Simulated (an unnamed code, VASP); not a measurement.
**One calculation of Ga, two programs**

```xyz
1
Lattice="-1.4222 1.3999 2.2290 1.3999 -1.4222 2.2290 1.4081 1.4081 -2.2430" Properties=species:S:1:pos:R:3 pbc="T T T"
Ga    0.0000    0.0000    0.0000
```

Change from the starting cell: equal xy, yz and zx shear strains of -1 %, crystal datasets.

Alike in both runs: task electric field gradients; functional LDA; k mesh 14 × 14 × 16; occupations fermi-dirac, width 0.05 eV; no spin polarisation.

|  | VASP | unnamed code |
| --- | --- | --- |
| version | VASP 6.6.1 | unnamed code |
| potentials or method | VASP PAW LDA potentials, release 64 (Ga_d), cutoff 520 eV | all-electron PAW with datasets made for the crystal, scalar-relativistic |

The unnamed code gave:

- pressure (GPa): -1.6
- traceless stress, the component that is largest in VASP (GPa): -0.09
- size of Vzz on the site where it differs most (V/Å²): 21.3

**Question.** Estimate VASP's values.

**Answer.** Pressure (GPa): -1.5; traceless stress, the component that is largest in VASP (GPa): -0.11; size of Vzz on the site where it differs most (V/Å²): 20.6.

LDA's correlation is that of Perdew and Zunger in VASP and of Perdew and Wang (1992) in the unnamed code. The unnamed code ran all-electron here, and VASP with PAW potentials.

Time and hardware:

|  | VASP | unnamed code |
| --- | --- | --- |
| wall time | not given | 22 s |
| run on | 1 core | 1 thread |
| processor | AMD EPYC 9R45 (Zen 5) | Intel Xeon 6975P-C (Granite Rapids) |
| launch command | `mpirun -np 1 vasp_std > vasp.out` | `dft run input.yaml --threads 1 --pin off --max-ram 3072MiB --backend cpu --events-out ev --progress --plain --runs-dir out` |

Each time is that of a single run on a shared host, so it is rough. A time includes anything else that the run computed. The unnamed code was a development build.
